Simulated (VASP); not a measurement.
# CsBe2 in VASP: a series of runs

Runs on CsBe2. Level: PBE. Tasks: relaxation of cell and atoms, single point.

Everything below comes from runs of VASP 6.6.1. Logs are shortened: lines on timing, memory, paths and dates and some standing lists are left out, and cuts for length are marked.

**1. The cell of the first run**

Symmetry: P6/mmm, No. 191, hexagonal system. The conventional cell has a = 3.986 Å, b = 3.986 Å, c = 5.781 Å, α = 90.00°, β = 90.00°, γ = 120.00°. Within 4.9 Å of Cs (site symmetry 6/mmm) lie 12 Be at 3.69 Å and 6 Cs at 3.99 Å. Be (site symmetry -6m2) has 3 Be at 2.30 Å within 3.0 Å.

The cell was generated, and may not be a known phase.

**2. Relaxation of cell and atoms, PBE**

INCAR

```
SYSTEM = CsBe2
  PREC = Accurate
  ENCUT = 600
  EDIFF = 1E-7
  ISMEAR = 0
  SIGMA = 0.1
  LREAL = .FALSE.
  LASPH = .TRUE.
  NELM = 120
  ALGO = Normal
  ISIF = 3
  LWAVE = .FALSE.
  LCHARG = .FALSE.
  GGA = PE
  IBRION = 2
  NSW = 90
  EDIFFG = -0.04
  GGA_COMPAT = .FALSE.
  NELMIN = 4
```

KPOINTS

```
regular mesh
0
G
  6 6 4
  0 0 0
```

POSCAR

```
CsBe2
1.0
    3.9861764850      0.0000000000      0.0000000000
   -1.9930882425      3.4521301000      0.0000000000
    0.0000000000      0.0000000000      5.7812467401
Cs Be
1 2
Direct
    0.0000000000      0.0000000000      0.5000000000
    0.3333333333      0.6666666667      0.0000000000
    0.6666666667      0.3333333333      0.0000000000
```

Potentials or basis: VASP PAW PBE potentials, release 64 (Cs_sv, Be).

Command:

```bash
$ cat potpaw_PBE.64/Cs_sv/POTCAR potpaw_PBE.64/Be/POTCAR > POTCAR
$ mpirun -np 1 vasp_std > vasp.out
```

OUTCAR:

```text
SYSTEM = CsBe2
   PREC = Accurate
   ENCUT = 600
   EDIFF = 1E-7
   ISMEAR = 0
   LREAL = .FALSE.
   LASPH = .TRUE.
   NELM = 120
   ISIF = 3
   GGA = PE
   IBRION = 2
   NSW = 90
   EDIFFG = -0.04
   NELMIN = 4

 ion  position               nearest neighbor table
   1  0.000  0.000  0.500-
   2  0.333  0.667  0.000-   3 2.30   3 2.30   3 2.30
   3  0.667  0.333  0.000-   2 2.30   2 2.30   2 2.30

  LATTYP: Found a hexagonal cell.
 ALAT       =     3.9861764850
 C/A-ratio  =     1.4503238283

  Lattice vectors:

 A1 = (   3.9861764850,   0.0000000000,   0.0000000000)
 A2 = (  -1.9930882425,   3.4521301000,   0.0000000000)
 A3 = (   0.0000000000,   0.0000000000,   5.7812467401)

Analysis of symmetry for initial positions (statically):
=====================================================================
 Subroutine PRICEL returns:
 Original cell was already a primitive cell.

 Routine SETGRP: Setting up the symmetry group for a
 hexagonal supercell.

 Subroutine GETGRP returns: Found 24 space group operations
 (whereof 24 operations were pure point group operations)
 out of a pool of 24 trial point group operations.

The static configuration has the point symmetry D_6h.

Analysis of symmetry for dynamics (positions and initial velocities):
=====================================================================
 Subroutine PRICEL returns:
 Original cell was already a primitive cell.

 Routine SETGRP: Setting up the symmetry group for a
 hexagonal supercell.

 Subroutine GETGRP returns: Found 24 space group operations
 (whereof 24 operations were pure point group operations)
 out of a pool of 24 trial point group operations.

The dynamic configuration has the point symmetry D_6h.

 Subroutine INISYM returns: Found 24 space group operations
 (whereof 24 operations are pure point group operations),
 and found     1 'primitive' translations

----------------------------------------------------------------------------------------

                                     Primitive cell

  volume of cell :      79.5546

  direct lattice vectors                    reciprocal lattice vectors
     3.986176485  0.000000000  0.000000000     0.250866966  0.144838110  0.000000000
    -1.993088243  3.452130100  0.000000000     0.000000000  0.289676220  0.000000000
     0.000000000  0.000000000  5.781246740     0.000000000  0.000000000  0.172973071

  length of vectors
     3.986176485  3.986176485  5.781246740     0.289676220  0.289676220  0.172973071

  position of ions in fractional coordinates (direct lattice)
     0.000000000  0.000000000  0.500000000
     0.333333333  0.666666667  0.000000000
     0.666666667  0.333333333  0.000000000

  ion indices of the primitive-cell ions
   primitive index   ion index
                 1           1
                 2           2
                 3           3

----------------------------------------------------------------------------------------

 KPOINTS: regular mesh

Automatic generation of k-mesh.
 Grid dimensions read from file:
 generate k-points for:    6    6    4

 Generating k-lattice:

  Cartesian coordinates                     Fractional coordinates (reciprocal lattice)
     0.041811161  0.024139685  0.000000000     0.166666667  0.000000000  0.000000000
     0.000000000  0.048279370  0.000000000     0.000000000  0.166666667  0.000000000
     0.000000000  0.000000000  0.043243268     0.000000000  0.000000000  0.250000000

  Length of vectors
     0.048279370  0.048279370  0.043243268

  Shift w.r.t. Gamma in fractional coordinates (k-lattice)
[... 57 lines left out ...]
   TEBEG  =    0.0;   TEEND  =   0.0 temperature during run
   PSTRESS=    0.0 pullay stress
   NELECT =      13.0000    total number of electrons
   NUPDOWN=      -1.0000    fix difference up-down
   EMIN   =  10.00;   EMAX   =-10.00  energy-range for DOS
   EFERMI =   0.00;   METHOD = LEGACY
   ISMEAR =     0;   SIGMA  =   0.10  broadening in eV -4-tet -1-fermi 0-gaus
   EFERMI_NEDOS =   21; number of points for ismear=-14 and -15
   IALGO  =     38    algorithm
   IMIX   =      4    mixing-type and parameters
     AMIX     =   0.40;   BMIX     =  1.00
     AMIX_MAG =   1.60;   BMIX_MAG =  1.00
  volume/ion in A,a.u.               =      26.52       178.95
  Fermi-wavevector in a.u.,A,eV,Ry     =   0.895023  1.691348 10.899168  0.801066
  Thomas-Fermi vector in A             =   2.017302
   LORBIT       =      0    0 simple, 1 ext, 2 COOP (PROOUT), +10 PAW based schemes
   GGA     = PE    functional components
   LHFCALC =     F    Hartree Fock is set to
   AEXX    =    0.0000 exact exchange contribution
   IVDW    =     0    specifies the selected vdW correction
   LEPSILON=     F    determine dielectric tensor
   LRPA    =     F    only Hartree local field effects (RPA)
 conjugate gradient relaxation of ions
 non-spin polarized calculation
 Gauss-broadening in eV      SIGMA  =   0.10
  energy-cutoff  :      600.00
  volume of cell :       79.55
 maximum number of plane-waves:      2672
 NGX is ok and might be reduce to    32

--------------------------------------- Ionic step        1  -------------------------------------------

 number of electron      13.0000000 magnetization

 Free energy of the ion-electron system (eV)
  ---------------------------------------------------
  ext. energy  EPLUGINS =         0.00000000
  ---------------------------------------------------
  free energy    TOTEN  =        -5.21008210 eV

  energy without entropy =       -5.19274684  energy(sigma->0) =       -5.20141447

------------------------ aborting loop because EDIFF is reached ----------------------------------------

  FORCE on cell =-STRESS in cart. coord.  units (eV):
  Direction    XX          YY          ZZ          XY          YZ          ZX
  --------------------------------------------------------------------------------------
  -------------------------------------------------------------------------------------
  Total        0.1929607      0.1929607     -0.1517727      0.0000000      0.0000000      0.0000000
  in kB        3.8861025      3.8861025     -3.0566032      0.0000000      0.0000000      0.0000000
  external PRESSURE =       1.5718673 kB  Pullay stress =       0.0000000 kB

 VOLUME and BASIS-vectors are now :
 -----------------------------------------------------------------------------
  energy-cutoff  :      600.00
  volume of cell :       79.55
      direct lattice vectors                 reciprocal lattice vectors
     3.986176485  0.000000000  0.000000000     0.250866966  0.144838110  0.000000000
    -1.993088243  3.452130100  0.000000000     0.000000000  0.289676220  0.000000000
     0.000000000  0.000000000  5.781246740     0.000000000  0.000000000  0.172973071

 POSITION                                       TOTAL-FORCE (eV/Angst)
 -----------------------------------------------------------------------------------
      0.00000      0.00000      2.89062        -0.000000      0.000000      0.000000
     -0.00000      2.30142      0.00000         0.000000      0.000000      0.000000
      1.99309      1.15071      0.00000         0.000000      0.000000     -0.000000
 -----------------------------------------------------------------------------------
    total drift:                               -0.000000      0.000000      0.000000

  FREE ENERGIE OF THE ION-ELECTRON SYSTEM (eV)
  ---------------------------------------------------
  free  energy   TOTEN  =        -5.2100820960 eV

  energy  without entropy=       -5.1927468415  energy(sigma->0) =       -5.20141447

--------------------------------------- Ionic step        2  -------------------------------------------

 number of electron      13.0000001 magnetization

 Free energy of the ion-electron system (eV)
  ---------------------------------------------------
  ext. energy  EPLUGINS =         0.00000000
  ---------------------------------------------------
  free energy    TOTEN  =        -5.21137413 eV

  energy without entropy =       -5.19521598  energy(sigma->0) =       -5.20329505

 E-fermi :   2.2524     XC(G=0):  -8.2540

 val. band max:        2.2413952395   @ k =   0.3333  -0.0000   0.0000
 cond. band min:       2.2728381432   @ k =   0.3333  -0.0000   0.5000
 fundamental gap:      0.0314429037
 Fermi energy:         2.2523535693

 k-point     1 :       0.0000    0.0000    0.0000
  band No.  band energies     occupation
      1     -20.4916      2.00000
      2      -7.3042      2.00000
      3      -6.6622      2.00000
      4      -6.6622      2.00000
      5      -2.9393      2.00000
      6       2.6043      0.00000
      7       3.2984      0.00000
      8       4.2698      0.00000
      9       4.2698      0.00000
     10       7.1259      0.00000
[... 248 lines left out ...]
 k-point    21 :       0.3333    0.3333    0.5000
  band No.  band energies     occupation
      1     -20.2628      2.00000
      2      -7.7599      2.00000
      3      -7.7599      2.00000
      4      -6.9538      2.00000
      5      -0.2386      2.00000
      6      -0.2386      2.00000
      7       1.6333      2.00000
      8       4.0191      0.00000
      9       4.0191      0.00000
     10       7.1554      0.00000

------------------------ aborting loop because EDIFF is reached ----------------------------------------

  FORCE on cell =-STRESS in cart. coord.  units (eV):
  Direction    XX          YY          ZZ          XY          YZ          ZX
  --------------------------------------------------------------------------------------
  -------------------------------------------------------------------------------------
  Total        0.1175463      0.1175463     -0.1196411      0.0000000      0.0000000      0.0000000
  in kB        2.3584395      2.3584395     -2.4004694      0.0000000      0.0000000      0.0000000
  external PRESSURE =       0.7721365 kB  Pullay stress =       0.0000000 kB

 VOLUME and BASIS-vectors are now :
 -----------------------------------------------------------------------------
  energy-cutoff  :      600.00
  volume of cell :       79.85
      direct lattice vectors                 reciprocal lattice vectors
     3.998545506  0.000000000  0.000000000     0.250090939  0.144390071 -0.000000000
    -1.999272753  3.462841986 -0.000000000     0.000000000  0.288780142 -0.000000000
     0.000000000  0.000000000  5.767136802     0.000000000  0.000000000  0.173396268

 POSITION                                       TOTAL-FORCE (eV/Angst)
 -----------------------------------------------------------------------------------
      3.99855      0.00000      2.88357         0.000000     -0.000000      0.000000
     -0.00000      2.30856     -0.00000        -0.000000      0.000000     -0.000000
      1.99927      1.15428      5.76714         0.000000     -0.000000      0.000000
 -----------------------------------------------------------------------------------
    total drift:                                0.000000     -0.000000     -0.000000

  FREE ENERGIE OF THE ION-ELECTRON SYSTEM (eV)
  ---------------------------------------------------
  free  energy   TOTEN  =        -5.2113741252 eV

  energy  without entropy=       -5.1952159812  energy(sigma->0) =       -5.20329505

 reached required accuracy - stopping structural energy minimisation
```

Run time: 29 s. Hardware: 1 thread of Intel Xeon (Emerald Rapids), shared host; peak memory 0.23 GiB.

Results:

```yaml
Free_energy: -5.2114 eV
Relaxed_volume: 26.62 Å³/atom
Relaxed_cell: a = 3.999 Å, b = 3.999 Å, c = 5.767 Å, α = 90.00°, β = 90.00°, γ = 120.00°
Space_group_after_relaxing_to_0.1_Å: P6/mmm (No. 191)
Energy_gained_by_relaxing: 0.4 meV/atom
Ionic_steps: 2
Pressure_after_relaxing: 0.1 GPa
Band_gap_on_the_k_mesh: zero (an odd number of electrons rules out a gap without spin polarisation)
```

Stress tensor (GPa, compression positive):
```
 0.24  0.00  0.00
 0.00  0.24  0.00
 0.00  0.00 -0.24
```

Step by step:
```tsv
step	energy change (eV)	largest force (eV/Å)	pressure (GPa)	volume (Å³)
1	0.0000	0.0000	0.16	79.55
2	-0.0013	0.0000	0.08	79.85
```

Final structure:
```xyz
3
Lattice="3.9985 0.0000 0.0000 -1.9993 3.4628 0.0000 0.0000 0.0000 5.7671" Properties=species:S:1:pos:R:3 pbc="T T T"
Cs    3.9985    0.0000    2.8836
Be    0.0000    2.3086    0.0000
Be    1.9993    1.1543    5.7671
```

Caveat: spin-orbit coupling is left out, which moves the levels of the heavy elements.

**3. Single point, PBE**

INCAR

```
ALGO = Normal
EDIFF = 1E-6
ENCUT = 600
GGA = PE
GGA_COMPAT = F
ISIF = 2
ISMEAR = 0
LASPH = T
LCHARG = F
LREAL = F
LWAVE = F
NBANDS = 14
NELM = 120
PREC = Accurate
SIGMA = 0.1
```

KPOINTS

```
k-points
0
Gamma
  6 6 2
```

POSCAR

```
CsBe2
1.0
    3.9861764850     -0.0000000027      0.0000000000
   -1.9930882402      3.4521301013      0.0000000000
    0.0000000000      0.0000000000      5.7812467401
Cs Be
1 2
Direct
    0.0000000000      0.0000000000      0.5000000000
    0.3333333333      0.6666666667      1.0003982573
    0.6666666667      0.3333333333     -0.0003982573
```

Potentials or basis: VASP PAW PBE potentials, release 64 (Cs_sv, Be).

Command:

```bash
$ cat potpaw_PBE.64/Cs_sv/POTCAR potpaw_PBE.64/Be/POTCAR > POTCAR
$ mpirun -np 1 vasp_std > vasp.out
```

OUTCAR:

```text
EDIFF = 1E-6
   ENCUT = 600
   GGA = PE
   ISIF = 2
   ISMEAR = 0
   LASPH = T
   LREAL = F
   NELM = 120
   PREC = Accurate

 ion  position               nearest neighbor table
   1  0.000  0.000  0.500-
   2  0.333  0.667  0.000-   3 2.30   3 2.30   3 2.30
   3  0.667  0.333  1.000-   2 2.30   2 2.30   2 2.30

  LATTYP: Found a hexagonal cell.
 ALAT       =     3.9861764850
 C/A-ratio  =     1.4503238283

[... 416 lines left out ...]

------------------------ aborting loop because EDIFF is reached ----------------------------------------

  FORCE on cell =-STRESS in cart. coord.  units (eV):
  Direction    XX          YY          ZZ          XY          YZ          ZX
  --------------------------------------------------------------------------------------
  -------------------------------------------------------------------------------------
  Total        0.2124074      0.2124074      0.2044950     -0.0000000      0.0000000      0.0000000
  in kB        4.2777457      4.2777457      4.1183968     -0.0000000      0.0000000      0.0000000
  external PRESSURE =       4.2246294 kB  Pullay stress =       0.0000000 kB

 VOLUME and BASIS-vectors are now :
 -----------------------------------------------------------------------------
  energy-cutoff  :      600.00
  volume of cell :       79.55
      direct lattice vectors                 reciprocal lattice vectors
     3.986176485 -0.000000003  0.000000000     0.250866966  0.144838110  0.000000000
    -1.993088240  3.452130101  0.000000000     0.000000000  0.289676220  0.000000000
     0.000000000  0.000000000  5.781246740     0.000000000  0.000000000  0.172973071

 POSITION                                       TOTAL-FORCE (eV/Angst)
 -----------------------------------------------------------------------------------
      0.00000      0.00000      2.89062        -0.000000     -0.000000      0.000000
      0.00000      2.30142      0.00230         0.000000      0.000000     -0.009314
      1.99309      1.15071      5.77894         0.000000      0.000000      0.009314
 -----------------------------------------------------------------------------------
    total drift:                                0.000000     -0.000000     -0.000000

  FREE ENERGIE OF THE ION-ELECTRON SYSTEM (eV)
  ---------------------------------------------------
  free  energy   TOTEN  =        -5.1330492019 eV

  energy  without entropy=       -5.1023779919  energy(sigma->0) =       -5.11771360
```

stdout:

```text
POSCAR found type information on POSCAR CsBe
 POSCAR found :  2 types and       3 ions
 scaLAPACK will be used
 LDA part: xc-table for (Slater+PW92), standard interpolation
 POSCAR, INCAR and KPOINTS ok, starting setup
 FFT: planning ... GRIDC
 FFT: planning ... GRID_SOFT
 FFT: planning ... GRID
 WAVECAR not read
 entering main loop
```

It took 12 s on 1 thread of Intel Xeon 8481C, shared host; peak memory 0.22 GiB.

Results:

```
Free energy            : -5.1330 eV
Pressure               : 0.4 GPa
Largest force          : 0.009 eV/Å
Band gap on the k mesh : zero (an odd number of electrons rules out a gap without spin polarisation)
```

Forces on the atoms (eV/Å):
```
Cs   0.000  0.000  0.000
Be   0.000  0.000 -0.009
Be   0.000  0.000  0.009
```

Levels at points of the mesh, in eV from the Fermi level:
| k point | band 4 | band 5 | band 6 | band 7 | band 8 | band 9 |
| --- | --- | --- | --- | --- | --- | --- |
| (0.00, 0.00, 0.00) | -8.92 | -5.22 | 0.32 | 1.03 | 2.03 | 2.03 |
| (0.50, 0.00, 0.00) | -9.21 | -2.68 | -2.60 | -0.17 | 0.91 | 1.38 |
| (0.00, 0.00, 0.50) | -8.92 | -4.26 | -1.60 | 2.32 | 2.32 | 2.36 |
| (0.50, 0.00, 0.50) | -9.27 | -3.29 | -1.92 | 0.48 | 0.58 | 1.59 |

Caveat: the k points lie up to 0.54 Å⁻¹ apart, too coarse for converged energies and pressures of a metal; spin-orbit coupling is left out, which moves the levels of the heavy elements.

**4. Single point, PBE**

INCAR

```
PREC = Accurate
ENCUT = 600
EDIFF = 1E-6
ISMEAR = 0
SIGMA = 0.1
LREAL = F
LASPH = T
NELM = 120
ALGO = Normal
ISIF = 2
LWAVE = F
LCHARG = F
GGA = PE
NBANDS = 14
GGA_COMPAT = F
```

KPOINTS

```
regular mesh
0
Gamma
  6 6 4
```

POSCAR

```
CsBe2
1.0
    3.9861764850      0.0000000000      0.0000000000
   -1.9930882425      3.4521301000      0.0000000000
    0.0000000000      0.0000000000      5.7812467401
Cs Be
1 2
Direct
    0.0000000000      0.0000000000      0.5000000000
    0.3333333333      0.6666666667      0.0000000000
    0.6666666667      0.3333333333      0.0000000000
```

Command:

```bash
$ cat potpaw_PBE.64/Cs_sv/POTCAR potpaw_PBE.64/Be/POTCAR > POTCAR
$ mpirun -np 1 vasp_std > vasp.out
```

It took 22 s on 1 thread of Intel Xeon 8481C, shared host; peak memory 0.22 GiB.

Results (log left out):

- Free energy: -5.2101 eV
- Pressure: 0.2 GPa
- Band gap on the k mesh: zero (an odd number of electrons rules out a gap without spin polarisation)

Stress tensor (GPa, compression positive):
```
 0.39  0.00  0.00
 0.00  0.39  0.00
 0.00  0.00 -0.31
```

Levels at points of the mesh, in eV from the Fermi level:
```tsv
k point	band 4	band 5	band 6	band 7	band 8	band 9
(0.00, 0.00, 0.00)	-8.91	-5.20	0.34	1.04	2.04	2.04
(0.50, 0.00, 0.00)	-9.18	-2.67	-2.59	-0.16	0.92	1.39
(0.00, 0.00, 0.50)	-8.91	-4.24	-1.59	2.33	2.33	2.37
(0.50, 0.00, 0.50)	-9.26	-3.28	-1.91	0.50	0.59	1.60
```

Caveat: spin-orbit coupling is left out, which moves the levels of the heavy elements.

**5. Overview**

| task | cell | k mesh | gap on the mesh (eV) | pressure (GPa) |
| --- | --- | --- | --- | --- |
| relaxation of cell and atoms | relaxed from a = 3.986, b = 3.986, c = 5.781 Å, angles 90.0, 90.0, 120.0°, 3 atoms, atomic positions A | 6 × 6 × 4 | none | 0.1 |
| single point | a = 3.986, b = 3.986, c = 5.781 Å, angles 90.0, 90.0, 120.0°, 3 atoms, atomic positions B | 6 × 6 × 2 | none | 0.4 |
| single point | a = 3.986, b = 3.986, c = 5.781 Å, angles 90.0, 90.0, 120.0°, 3 atoms, atomic positions A | 6 × 6 × 4 | none | 0.2 |

Alike in all rows: level PBE; potentials or basis VASP PAW PBE potentials, release 64 (Cs_sv, Be); no spin polarisation; cutoff (eV) 600; smearing gaussian 0.1 eV.

Caveats: some runs use coarse meshes; spin-orbit coupling is left out, which moves the levels of the heavy elements.

Absolute energies hang on the potentials; compare differences alone.

The gap in the log of VASP goes by the Fermi energy; the results here count the filled bands.